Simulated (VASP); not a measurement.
A run of VASP 6.6.1 is set up as follows.

INCAR

```
  PREC = Accurate
  ENCUT = 400
  EDIFF = 1E-6
  ISMEAR = 0
  SIGMA = 0.01
  LREAL = False
  LASPH = True
  NELM = 120
  ALGO = Normal
  ISIF = 2
  LWAVE = False
  LCHARG = False
  LDIPOL = True
  IDIPOL = 3
  DIPOL = 0.5 0.5 0.500
  GGA = PE
  IVDW = 12
  NBANDS = 16
  GGA_COMPAT = False
  NELMDL = -8
```

KPOINTS

```
regular mesh
0
Gamma
  9 9 1
```

Contents of POSCAR:

```
GaSb
1.0
    4.1900000000      0.0000000000      0.0000000000
   -2.0950000000      3.6286464419      0.0000000000
    0.0000000000      0.0000000000     28.0000000000
Ga Sb
1 1
Direct
    0.3333333333      0.6666666667      0.5080892857
    0.6666666667      0.3333333333      0.4919107143
```

Potentials or basis: VASP PAW PBE potentials, release 64 (Ga_d, Sb).

Launch:

```sh
$ cat potpaw_PBE.64/Ga_d/POTCAR potpaw_PBE.64/Sb/POTCAR > POTCAR
$ mpirun -np 1 vasp_std > vasp.out
```

(1) Predict the largest force.

(2) Predict the band gap on the k mesh.

(3) Predict the dispersion energy per atom.

Answers

(1) 0.685 eV/Å.

(2) 1.11 eV (least direct gap 1.39 eV).

(3) -0.155 eV.

Caveat: spin-orbit coupling is left out, which moves the levels of the heavy elements.

The PBE+D3(BJ) single point behind this (2 atoms in its input) took 1.7 min of wall time on one MPI rank of Intel Xeon 8481C. The host was shared with other jobs.
